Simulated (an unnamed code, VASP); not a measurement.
**Two plane-wave programs on Al3InN4**

File INCAR:

```
PREC = Accurate
ENCUT = 600
EDIFF = 1E-6
ISMEAR = 0
SIGMA = 0.1
LREAL = F
LASPH = T
NELM = 100
ALGO = Normal
ISIF = 3
LWAVE = F
LCHARG = F
GGA = CA
IBRION = 2
NSW = 100
EDIFFG = -0.05
```

File KPOINTS:

```
regular mesh
0
Gamma
  6 6 6
```

POSCAR

```
Al3InN4
1.0
   -3.2202500000      0.0000000000      0.0000000000
    0.0000000000      5.5776366131      0.0000000000
    1.6101250000     -2.7888183065     -5.1622500000
In Al N
1 3 4
Direct
    0.0000000000      0.3333333300      0.0000000000
    0.5000000000      0.8333333300      0.0000000000
    0.7500000000      0.4166666700      0.5000000000
    0.2500000000      0.9166666700      0.5000000000
    0.8090000000      0.1423333300      0.6180000000
    0.3090000000      0.6423333300      0.6180000000
    0.5590000000      0.2256666700      0.1180000000
    0.0590000000      0.7256666700      0.1180000000
```

Input for the unnamed code:

```yaml
crystal:
  lattice:
    - [-3.22025, 0.0, 0.0]
    - [0.0, 5.5776366131, 0.0]
    - [1.610125, -2.7888183065, -5.16225]
  atoms:
    - { symbol: In, position: [0.0, 0.33333333, 0.0] }
    - { symbol: Al, position: [0.5, 0.83333333, 0.0] }
    - { symbol: Al, position: [0.75, 0.41666667, 0.5] }
    - { symbol: Al, position: [0.25, 0.91666667, 0.5] }
    - { symbol: "N", position: [0.809, 0.14233333, 0.618] }
    - { symbol: "N", position: [0.309, 0.64233333, 0.618] }
    - { symbol: "N", position: [0.559, 0.22566667, 0.118] }
    - { symbol: "N", position: [0.059, 0.72566667, 0.118] }
basis:
  ecutwfc: 420
kpoints:
  mp_grid: { grid: [6, 6, 6] }
hamiltonian:
  xc: lda
scf:
  occupations: { method: gaussian, width: 0.1 }
output:
  forces: true
  stress: true
  eigenvalues: true
relax:
  adjacent_minimum: "off"
  f_tol: 0.05
  max_steps: 80
  cell: { stress_tol: 0.5 }
```

Alike in both runs: task relaxation of cell and atoms; functional LDA; k mesh 6 × 6 × 6; occupations gaussian, width 0.1 eV; no spin polarisation.

```csv
,VASP,unnamed code
version,VASP 6.6.1,unnamed code
potentials or method,"VASP PAW LDA potentials, release 64 (In_d, Al, N), cutoff 600 eV","scalar-relativistic, plane waves, PAW"
valence electrons in the cell,42,42
```

The unnamed code gave:

* gap on the k mesh at the Fermi level, each at its own relaxed structure (eV): 2.42
* relaxed volume (Å³/atom): 11.35
* relaxed cell length with the largest relative difference (Å): 5.529

Question: What did VASP give for the same quantities?

Answer: gap on the k mesh at the Fermi level, each at its own relaxed structure (eV): 2.39; relaxed volume (Å³/atom): 11.38; relaxed cell length with the largest relative difference (Å): 5.532.

LDA's correlation is that of Perdew and Zunger in VASP and of Perdew and Wang (1992) in the unnamed code.

Run times:

- unnamed code: 5.3 s of wall time on 8 threads of an AMD EPYC 9R45 (Zen 5), started by `dft run input.yaml --threads 8 --pin off --max-ram 18432MiB --backend cpu --events-out ev --progress --plain --runs-dir out`.

Each time is that of a single run on a host shared with other jobs, which can slow it. The unnamed code's time covers its whole relaxation, of 5 steps. The unnamed code was a development build.
